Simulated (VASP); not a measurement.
Here is a VASP 6.6.1 calculation.

INCAR

```
SYSTEM = InSb
ALGO = Normal
EDIFF = 1E-6
ENCUT = 520
GGA = PS
ISIF = 2
ISMEAR = 0
LASPH = .TRUE.
LCHARG = .FALSE.
LREAL = .FALSE.
LWAVE = .FALSE.
NBANDS = 16
NELM = 60
PREC = Accurate
SIGMA = 0.15
```

The input KPOINTS:

```
k-points
0
G
  12 12 12
  0 0 0
```

File POSCAR:

```
InSb
1.0
    0.0000000000      3.1419270000      3.2876865000
    3.1419270000      0.0000000000      3.2876865000
    3.1419270000      3.1419270000      0.0000000000
In Sb
1 1
Direct
    0.0000000000      0.0000000000      0.0000000000
    0.7500000000      0.7500000000      0.7500000000
```

Potentials or basis: VASP PAW PBE potentials, release 64 (In_d, Sb).

Launch:

```console
$ cat potpaw_PBE.64/In_d/POTCAR potpaw_PBE.64/Sb/POTCAR > POTCAR
$ mpirun -np 1 vasp_std > vasp.out
```

Problem. What does it give for the band gap on the k mesh?

Solution. Zero (filled and empty bands touch).

Problem. Predict the pressure.

Solution. 3.2 GPa.

Stress tensor (GPa, compression positive):
```
3.68 0.00 0.00
0.00 3.68 0.00
0.00 0.00 2.34
```

Caveat: the cell differs from its parent crystal (strain -0.030 along x and y, +0.015 along z); the cell stands under pressure; semilocal functionals underestimate gaps, and a narrow one can read as zero; the PAW data sets were made with another functional, which shifts forces and pressure a little; spin-orbit coupling is left out, which moves the levels of the heavy elements.

Time and hardware: the PBEsol single point behind this (2 atoms in its input) took 3 min of wall time on one MPI rank of Intel Xeon Platinum 8375C (Ice Lake). The host was shared, so the time is rough.
